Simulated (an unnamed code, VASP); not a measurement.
**One calculation of K2NaBCl6, two programs**

Contents of INCAR:

```
SYSTEM = K2NaBCl6
PREC = Accurate ; ENCUT = 520
EDIFF = 1E-6 ; ISMEAR = 0
SIGMA = 0.1 ; LREAL = .False.
LASPH = .True. ; NELM = 60
ALGO = Normal ; ISIF = 2
LWAVE = .False. ; LCHARG = .False.
GGA = PE ; NBANDS = 46
```

The input KPOINTS:

```
regular mesh
0
Gamma
  4 4 2
  0 0 0
```

The input POSCAR:

```
K2NaBCl6
1.0
    5.5926504031      0.0000000000      0.0000000000
    0.0856344364      5.5941225869      0.0000000000
    0.8430674495      0.8216429832      8.9567458215
K Na B Cl
2 1 1 6
Direct
    0.5730566130      0.5397104175      0.2890854026
    0.4588503228      0.4314834185      0.7169124359
    0.0242243058      0.9799038807      0.4996941869
    0.0778198283      0.9182925085      0.9993035945
    0.4038458998      0.9676663956      0.0033549168
    0.5198257466      0.9735576292      0.5151626044
    0.0206670190      0.5936744362      0.9961239294
    0.0338231140      0.4847665585      0.4832784462
    0.9126160467      0.0265937351      0.1705784419
    0.9752711040      0.0843510202      0.8265060413
```

Input for the unnamed code:

```yaml
crystal:
  lattice:
    - [5.5926504031, 0.0, 0.0]
    - [0.0856344364, 5.5941225869, 0.0]
    - [0.8430674495, 0.8216429832, 8.9567458215]
  atoms:
    - { symbol: K, position: [0.573056613, 0.5397104175, 0.2890854026] }
    - { symbol: K, position: [0.4588503228, 0.4314834185, 0.7169124359] }
    - { symbol: Na, position: [0.0242243058, 0.9799038807, 0.4996941869] }
    - { symbol: B, position: [0.0778198283, 0.9182925085, 0.9993035945] }
    - { symbol: Cl, position: [0.4038458998, 0.9676663956, 0.0033549168] }
    - { symbol: Cl, position: [0.5198257466, 0.9735576292, 0.5151626044] }
    - { symbol: Cl, position: [0.020667019, 0.5936744362, 0.9961239294] }
    - { symbol: Cl, position: [0.033823114, 0.4847665585, 0.4832784462] }
    - { symbol: Cl, position: [0.9126160467, 0.0265937351, 0.1705784419] }
    - { symbol: Cl, position: [0.975271104, 0.0843510202, 0.8265060413] }
basis:
  ecutwfc: 420
kpoints:
  mp_grid: { grid: [4, 4, 2] }
hamiltonian:
  xc: pbe
scf:
  occupations: { method: gaussian, width: 0.1 }
  lower_state_search: "off"
output:
  forces: true
  stress: true
  eigenvalues: true
```

Change from the starting cell: the structure that the rattled cell fell into.

Alike in both runs: task single point; functional PBE; k mesh 4 × 4 × 2; occupations gaussian, width 0.1 eV; no spin polarisation.

```csv
,VASP,unnamed code
version,VASP 6.6.1,unnamed code
potentials or method,"VASP PAW PBE potentials, release 64 (K_sv, Na_pv, B, Cl)","scalar-relativistic, plane waves, PAW"
plane-wave cutoff (eV),520,420
valence electrons in the cell,70,72
```

The unnamed code gave:

```
gap on the k mesh at the Fermi level (eV) : 4.85
least direct gap on the mesh (eV)         : 4.94
pressure (GPa)                            : 0.0
rms of the force components (eV/Å)        : 0.006
```

Estimate VASP's values.

gap on the k mesh at the Fermi level (eV): 4.85; least direct gap on the mesh (eV): 4.94; pressure (GPa): -0.1; rms of the force components (eV/Å): 0.017.

Atom by atom the forces differ by 0.017 eV/Å (rms over components). VASP's potentials hold 70 valence electrons a cell and the unnamed code's 72, so a difference there can come from the potentials and not from the codes.

Cost of the runs:

|  | unnamed code | VASP |
| --- | --- | --- |
| wall time | 21 s | not given |
| run on | 1 thread | 1 core |
| processor | Arm Neoverse V1 | Intel Xeon 6975P-C (Granite Rapids) |
| launch command | `dft run input.yaml --threads 1 --pin off --max-ram 2560MiB --backend cpu --events-out ev --progress --plain --runs-dir out` | `mpirun -np 1 vasp_std > vasp.out` |

Each run was timed once on a shared host, so it is rough. A time includes anything else that the run computed. The unnamed code was a development build.
